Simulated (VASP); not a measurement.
# Ga (I4/mmm) in VASP: notebook

The runs below take Ga through single point, with PBEsol.

All numbers are computed with VASP 6.6.1; they aren't measurements. Logs are shortened: lines on timing, memory, paths and dates and some standing lists are left out, and cuts for length are marked.

## Step 1: The cell of the first run

Symmetry: I4/mmm, No. 139, tetragonal system. The conventional cell has a = 2.808 Å, b = 2.808 Å, c = 4.369 Å, α = 90.00°, β = 90.00°, γ = 90.00°. Within 3.7 Å of Ga (site symmetry 4/mmm) lie 12 Ga at 2.81 to 2.95 Å.

## Step 2: Single point, PBEsol (strain -0.0200 x Voigt [0, 0, 1, 0, 0, 0])

Input file INCAR:

```
ALGO = Fast
EDIFF = 1E-6
ENCUT = 520
GGA = PS
ISIF = 2
ISMEAR = 0
LASPH = T
LCHARG = F
LREAL = F
LWAVE = F
NBANDS = 12
NELM = 60
PREC = Accurate
SIGMA = 0.15
```

Input file KPOINTS:

```
k-points
0
Gamma
  24 24 24
```

Input file POSCAR:

```
Ga
1.0
   -1.4040000000      1.4040000000      2.1844200000
    1.4040000000     -1.4040000000      2.1844200000
    1.4040000000      1.4040000000     -2.1844200000
Ga
1
Direct
    0.0000000000      0.0000000000      0.0000000000
```

Potentials or basis: VASP PAW PBE potentials, release 64 (Ga_d).

The run is started by

```sh
cat potpaw_PBE.64/Ga_d/POTCAR > POTCAR
mpirun -np 1 vasp_std > vasp.out
```

OUTCAR:

```text
EDIFF = 1E-6
   ENCUT = 520
   GGA = PS
   ISIF = 2
   ISMEAR = 0
   LASPH = T
   LREAL = F
   NELM = 60
   PREC = Accurate

 ion  position               nearest neighbor table
   1  0.000  0.000  0.000-

  LATTYP: Found a body centered tetragonal cell.
 ALAT       =     2.8080000000
 C/A-ratio  =     1.5558547009

  Lattice vectors:

 A1 = (  -1.4040000000,   1.4040000000,   2.1844200000)
 A2 = (   1.4040000000,  -1.4040000000,   2.1844200000)
 A3 = (   1.4040000000,   1.4040000000,  -2.1844200000)

Analysis of symmetry for initial positions (statically):
=====================================================================
 Subroutine PRICEL returns:
 Original cell was already a primitive cell.

 Routine SETGRP: Setting up the symmetry group for a
 body centered tetragonal supercell.

 Subroutine GETGRP returns: Found 16 space group operations
 (whereof 16 operations were pure point group operations)
 out of a pool of 16 trial point group operations.

The static configuration has the point symmetry D_4h.

Analysis of symmetry for dynamics (positions and initial velocities):
=====================================================================
 Subroutine PRICEL returns:
 Original cell was already a primitive cell.

 Routine SETGRP: Setting up the symmetry group for a
 body centered tetragonal supercell.

 Subroutine GETGRP returns: Found 16 space group operations
 (whereof 16 operations were pure point group operations)
 out of a pool of 16 trial point group operations.

The dynamic configuration has the point symmetry D_4h.

 Subroutine INISYM returns: Found 16 space group operations
 (whereof 16 operations are pure point group operations),
 and found     1 'primitive' translations

----------------------------------------------------------------------------------------

                                     Primitive cell

  volume of cell :      17.2239

  direct lattice vectors                    reciprocal lattice vectors
    -1.404000000  1.404000000  2.184420000     0.000000000  0.356125356  0.228893711
     1.404000000 -1.404000000  2.184420000     0.356125356  0.000000000  0.228893711
     1.404000000  1.404000000 -2.184420000     0.356125356  0.356125356  0.000000000

  length of vectors
     2.951969298  2.951969298  2.951969298     0.423340998  0.423340998  0.503637309

  position of ions in fractional coordinates (direct lattice)
     0.000000000  0.000000000  0.000000000

  ion indices of the primitive-cell ions
   primitive index   ion index
                 1           1

----------------------------------------------------------------------------------------

 KPOINTS: k-points

Automatic generation of k-mesh.
 Grid dimensions read from file:
 generate k-points for:   24   24   24

 Generating k-lattice:

  Cartesian coordinates                     Fractional coordinates (reciprocal lattice)
     0.000000000  0.014838557  0.009537238     0.041666667  0.000000000 -0.000000000
     0.014838557  0.000000000  0.009537238     0.000000000  0.041666667 -0.000000000
     0.014838557  0.014838557  0.000000000     0.000000000  0.000000000  0.041666667

  Length of vectors
     0.017639208  0.017639208  0.020984888

  Shift w.r.t. Gamma in fractional coordinates (k-lattice)
     0.000000000  0.000000000  0.000000000

 Subroutine IBZKPT returns following result:
 ===========================================

 Found   1063 irreducible k-points:

 Following reciprocal coordinates:
            Coordinates               Weight
  0.000000  0.000000  0.000000      1.000000
  0.041667  0.000000  0.000000      8.000000
  0.083333  0.000000 -0.000000      8.000000
  0.125000  0.000000 -0.000000      8.000000
  0.166667  0.000000 -0.000000      8.000000
  0.208333  0.000000 -0.000000      8.000000
[... 16 lines left out ...]
  0.416667  0.041667 -0.000000     16.000000
  0.458333  0.041667 -0.000000     16.000000
 [... further k-points ...]
   k-points           NKPTS =   1063   k-points in BZ     NKDIM =   1063   number of bands    NBANDS=     12
   number of dos      NEDOS =    301   number of ions     NIONS =      1
   total plane-waves  NPLWV =  13824
   dimension x,y,z NGX =    24 NGY =   24 NGZ =   24
   dimension x,y,z NGXF=    48 NGYF=   48 NGZF=   48
   ions per type =               1
   NGX,Y,Z   is equivalent  to a cutoff of  13.52, 13.52, 13.52 a.u.
   NGXF,Y,Z  is equivalent  to a cutoff of  27.03, 27.03, 27.03 a.u.
 SYSTEM =  unknown system
   PREC   = accura    normal or accurate (medium, high low for compatibility)
   ISTART =      0    job   : 0-new  1-cont  2-samecut
   ICHARG =      2    charge: 1-file 2-atom 10-const
   ISPIN  =      1    spin polarized calculation?
   LNONCOLLINEAR =      F non collinear calculations
   LSORBIT =      F    spin-orbit coupling
   LASPH  =      T    aspherical Exc in radial PAW
   ENCUT  =  520.0 eV  38.22 Ry    6.18 a.u.   5.49  5.49  5.49*2*pi/ulx,y,z
   NELM   =     60;   NELMIN=  2; NELMDL= -5     # of ELM steps
   EDIFF  = 0.1E-05   stopping-criterion for ELM
   LREAL  =      F    real-space projection
   EDIFFG = 0.1E-04   stopping-criterion for IOM
   NSW    =      0    number of steps for IOM
   IBRION =     -1    ionic relax: 0-MD 1-quasi-New 2-CG
   NFREE  =      0    steps in history (QN), initial steepest desc. (CG)
   ISIF   =      2    stress and relaxation
   ISYM   =      2    0-nonsym 1-usesym 2-fastsym
   POTIM  = 0.5000    time-step for ionic-motion
   TEBEG  =    0.0;   TEEND  =   0.0 temperature during run
   PSTRESS=    0.0 pullay stress
   NELECT =      13.0000    total number of electrons
   NUPDOWN=      -1.0000    fix difference up-down
   EMIN   =  10.00;   EMAX   =-10.00  energy-range for DOS
   EFERMI =   0.00;   METHOD = LEGACY
   ISMEAR =     0;   SIGMA  =   0.15  broadening in eV -4-tet -1-fermi 0-gaus
   EFERMI_NEDOS =   21; number of points for ismear=-14 and -15
   IALGO  =     68    algorithm
   IMIX   =      4    mixing-type and parameters
     AMIX     =   0.40;   BMIX     =  1.00
     AMIX_MAG =   1.60;   BMIX_MAG =  1.00
  volume/ion in A,a.u.               =      17.22       116.23
  Fermi-wavevector in a.u.,A,eV,Ry     =   1.490548  2.816726 30.228498  2.221732
  Thomas-Fermi vector in A             =   2.603316
   LORBIT       =      0    0 simple, 1 ext, 2 COOP (PROOUT), +10 PAW based schemes
   GGA     = PS    functional components
   LHFCALC =     F    Hartree Fock is set to
   AEXX    =    0.0000 exact exchange contribution
   IVDW    =     0    specifies the selected vdW correction
   LEPSILON=     F    determine dielectric tensor
   LRPA    =     F    only Hartree local field effects (RPA)
 non-spin polarized calculation
 RMM-DIIS sequential band-by-band and
 Gauss-broadening in eV      SIGMA  =   0.15
  energy-cutoff  :      520.00
  volume of cell :       17.22
 maximum number of plane-waves:       476
 NGX is ok and might be reduce to    24

 number of electron      12.9999997 magnetization

 Free energy of the ion-electron system (eV)
  ---------------------------------------------------
  ext. energy  EPLUGINS =         0.00000000
  ---------------------------------------------------
  free energy    TOTEN  =        -3.33423254 eV

  energy without entropy =       -3.32997266  energy(sigma->0) =       -3.33210260

 E-fermi :   6.2922     XC(G=0): -11.6155

 val. band max:        6.2871085074   @ k =   0.3333   0.0833  -0.0000
 cond. band min:       6.2978066043   @ k =  -0.3750   0.4583   0.2500
 fundamental gap:      0.0106980969
 Fermi energy:         6.2922033791

 k-point     1 :       0.0000    0.0000    0.0000
  band No.  band energies     occupation
      1      -8.7239      2.00000
      2      -8.6108      2.00000
      3      -8.6108      2.00000
      4      -8.5610      2.00000
      5      -8.4404      2.00000
      6      -5.4951      2.00000
      7      19.5114      0.00000
      8      19.5114      0.00000
      9      19.6179      0.00000
     10      22.7724      0.00000
     11      22.9799      0.00000
     12      23.4879      0.00000

 k-point     2 :       0.0417    0.0000    0.0000
  band No.  band energies     occupation
      1      -8.7213      2.00000
      2      -8.6114      2.00000
      3      -8.6084      2.00000
      4      -8.5606      2.00000
      5      -8.4417      2.00000
      6      -5.4474      2.00000
      7      18.8336      0.00000
      8      19.4183      0.00000
      9      19.4361      0.00000
     10      22.1350      0.00000
     11      23.3188      0.00000
     12      23.6443      0.00000

 k-point     3 :       0.0833    0.0000   -0.0000
  band No.  band energies     occupation
      1      -8.7145      2.00000
      2      -8.6139      2.00000
      3      -8.6016      2.00000
      4      -8.5583      2.00000
      5      -8.4452      2.00000
      6      -5.3035      2.00000
      7      17.2846      0.00000
      8      18.9861      0.00000
      9      19.2436      0.00000
     10      21.7924      0.00000
     11      23.7269      0.00000
     12      24.0742      0.00000
[... 286 lines left out ...]
 k-point    23 :       0.4167    0.0417   -0.0000
  band No.  band energies     occupation
      1      -8.7526      2.00000
      2      -8.6882      2.00000
      3      -8.5918      2.00000
      4      -8.3965      2.00000
      5      -8.3682      2.00000
      6      -0.2691      2.00000
      7       3.7760      2.00000
      8      15.5368      0.00000
      9      17.4681      0.00000
     10      19.8849      0.00000
     11      21.1586      0.00000
     12      23.2701      0.00000

 k-point    24 :       0.4583    0.0417   -0.0000
  band No.  band energies     occupation
      1      -8.7590      2.00000
      2      -8.6905      2.00000
      3      -8.5958      2.00000
      4      -8.3915      2.00000
      5      -8.3553      2.00000
      6       0.7599      2.00000
      7       2.5238      2.00000
      8      15.3829      0.00000
      9      17.5610      0.00000
     10      19.8369      0.00000
     11      21.0088      0.00000
     12      23.3959      0.00000

 [... further k-points ...]

------------------------ aborting loop because EDIFF is reached ----------------------------------------

  FORCE on cell =-STRESS in cart. coord.  units (eV):
  Direction    XX          YY          ZZ          XY          YZ          ZX
  --------------------------------------------------------------------------------------
  -------------------------------------------------------------------------------------
  Total        0.2165910      0.2165910      0.1850403      0.0000000      0.0000000      0.0000000
  in kB       20.1474746     20.1474746     17.2126018      0.0000000      0.0000000      0.0000000
  external PRESSURE =      19.1691837 kB  Pullay stress =       0.0000000 kB

 VOLUME and BASIS-vectors are now :
 -----------------------------------------------------------------------------
  energy-cutoff  :      520.00
  volume of cell :       17.22
      direct lattice vectors                 reciprocal lattice vectors
    -1.404000000  1.404000000  2.184420000     0.000000000  0.356125356  0.228893711
     1.404000000 -1.404000000  2.184420000     0.356125356  0.000000000  0.228893711
     1.404000000  1.404000000 -2.184420000     0.356125356  0.356125356  0.000000000

 POSITION                                       TOTAL-FORCE (eV/Angst)
 -----------------------------------------------------------------------------------
      0.00000      0.00000      0.00000        -0.000000      0.000000     -0.000000
 -----------------------------------------------------------------------------------
    total drift:                                0.000000      0.000000     -0.000000

  FREE ENERGIE OF THE ION-ELECTRON SYSTEM (eV)
  ---------------------------------------------------
  free  energy   TOTEN  =        -3.3342325431 eV

  energy  without entropy=       -3.3299726580  energy(sigma->0) =       -3.33210260
```

It took 2.3 min on 1 thread of Intel Xeon Platinum 8259CL at 2.50GHz (Skylake/Cascade Lake), shared host; peak memory 0.32 GiB.

Results:

| Item | Value |
| --- | --- |
| Free energy | -3.3342 eV |
| Pressure | 1.9 GPa |
| Band gap on the k mesh | zero (an odd number of electrons rules out a gap without spin polarisation) |

Stress tensor (GPa, compression positive):
```
2.01 0.00 0.00
0.00 2.01 0.00
0.00 0.00 1.72
```

Caveat: the cell differs from its parent crystal (strain -0.0200 x Voigt [0, 0, 1, 0, 0, 0]); the PAW data sets were made with another functional, which shifts forces and pressure a little.

(Continued in part 2 of 2.)
